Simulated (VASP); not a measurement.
Runs of VASP 6.6.1 on LaC. The structure is that of space group Fm-3m (No. 225), or close to it. The cells are those of the table. 

```csv
cell,gap on the mesh (eV),pressure (GPa)
"a = 3.770 Å, angles 60.0°, 2 atoms",none,4.9
"a = 3.966 Å, angles 60.0°, 2 atoms",none,-6.5
"a = 3.816 Å, angles 60.0°, 2 atoms",none,1.6
"a = 3.844 Å, angles 60.0°, 2 atoms",none,(a)
```

Alike in all rows: task single point; level PBE; potentials or basis VASP PAW PBE potentials, release 64 (La, C); no spin polarisation; k mesh 12 × 12 × 12; cutoff (eV) 600; smearing gaussian 0.05 eV.

Estimate the missing entries.

(a) -0.2.

Caveats: spin-orbit coupling is left out, which moves the levels of the heavy elements; an odd number of electrons without spin polarisation forces a metal; a magnetic or distorted state may lie lower; the cell stands under pressure (at least some runs); the cell stands under tension (at least some runs).

A k mesh can miss the band edges, and the runs leave out spin-orbit coupling on La.

A gap of «none» marks levels without a gap at the run's occupations.

Timing: 4 timed runs behind this (PBE single point; inputs of 2 atoms) took 42 to 84 s of wall time each, on one MPI rank of Intel Xeon (Emerald Rapids) or Intel Xeon 8481C. Launch command: `mpirun -np 1 vasp_std > vasp.out`. The hosts were shared, so the times are rough.
